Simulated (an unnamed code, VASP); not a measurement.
**TaAlO3 in VASP and in the unnamed code**

```
Ta Al O
1.0
     0.00000    3.94259    3.94259
     3.94259    0.00000    3.94259
     3.94259    3.94259    0.00000
Ta Al O
2 2 6
Direct
  0.50000 0.50000 0.50000
  0.25000 0.25000 0.25000
  0.75000 0.75000 0.75000
  0.00000 0.00000 0.00000
  0.01429 0.48571 0.48571
  0.48571 0.01429 0.01429
  0.48571 0.01429 0.48571
  0.01429 0.48571 0.01429
  0.48571 0.48571 0.01429
  0.01429 0.01429 0.48571
```

Alike in both runs: task relaxation of cell and atoms; functional PBE; k mesh 4 × 4 × 4; occupations gaussian, width 0.1 eV; collinear spin.

```csv
,VASP,unnamed code
version,VASP 6.6.1,unnamed code
potentials or method,"VASP PAW PBE potentials, release 64 (Ta_pv, Al, O)","scalar-relativistic, plane waves, PAW"
plane-wave cutoff (eV),600,420
valence electrons in the cell,64,68
```

```tsv
	VASP	unnamed code	unnamed code less VASP
gap on the k mesh at the Fermi level, each at its own relaxed structure (eV)	none	none	-
net moment per atom (μB)	0.23	0.23	0.000
size of the moment on the site where the two differ most (μB)	1.75	1.59	-0.166
relaxed volume (Å³/atom)	11.43	11.43	-0.002
relaxed length of the cell vector where the two differ most in proportion (Å)	5.448	5.447	-0.0003
```

Site moments also hang on the region over which each program counts them. A gap of «none» marks a metal or a gap that the smearing closes. VASP's potentials hold 64 valence electrons a cell and the unnamed code's 68, so a difference there can come from the potentials and not from the codes.

Neither program's run includes spin-orbit coupling.

Cost of the runs:

|  | VASP | unnamed code |
| --- | --- | --- |
| wall time | not given | 66 s |
| run on | 1 core | 1 thread |
| processor | virtual AMD Turin | Arm Neoverse V2 |
| launch command | `mpirun -np 1 vasp_std > vasp.out` | `dft run input.yaml --threads 1 --pin off --max-ram 2560MiB --backend cpu --events-out ev --progress --plain --runs-dir out` |

Each time is that of a single run on a host shared with other jobs, which can slow it. The unnamed code's time covers its whole relaxation, of 7 steps. The unnamed code was a development build. These times show the scale of the cost.
